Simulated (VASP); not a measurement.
Here is a VASP 6.6.1 calculation.

The input INCAR:

```
SYSTEM = AlH2
PREC = Accurate ; ENCUT = 500
EDIFF = 1E-6 ; ISMEAR = 0
SIGMA = 0.1 ; LREAL = .False.
LASPH = .True. ; NELM = 120
ALGO = Normal ; ISIF = 2
LWAVE = .False. ; LCHARG = .False.
GGA = PE ; NBANDS = 10
GGA_COMPAT = .False.
```

KPOINTS

```
Automatic mesh
0
Gamma
  18 18 14
  0 0 0
```

The input POSCAR:

```
AlH2
1.0
    2.9575470387      0.0000000000      0.0000000000
   -1.4787735194      2.5613108684      0.0000000000
    0.0000000000      0.0000000000      2.8430053417
Al H
1 2
Direct
    0.0000000000      0.0000000000      0.0000000000
    0.6666666667      0.3333333333      0.5000000000
    0.3333333333      0.6666666667      0.5000000000
```

Potentials or basis: VASP PAW PBE potentials, release 64 (Al, H).

The run is started by

```sh
$ cat potpaw_PBE.64/Al/POTCAR potpaw_PBE.64/H/POTCAR > POTCAR
$ mpirun -np 1 vasp_std > vasp.out
```

(1) Estimate the band gap on the k mesh.

(2) Estimate the pressure.

Results:

(1) zero (an odd number of electrons rules out a gap without spin polarisation).

(2) -0.2 GPa.

Caveat: an odd number of electrons without spin polarisation forces a metal; a magnetic or distorted state may lie lower.

Timing: the PBE single point behind this (3 atoms in its input) took 27 s on one MPI rank of Intel Xeon 8481C. The host was shared, so the time is rough.
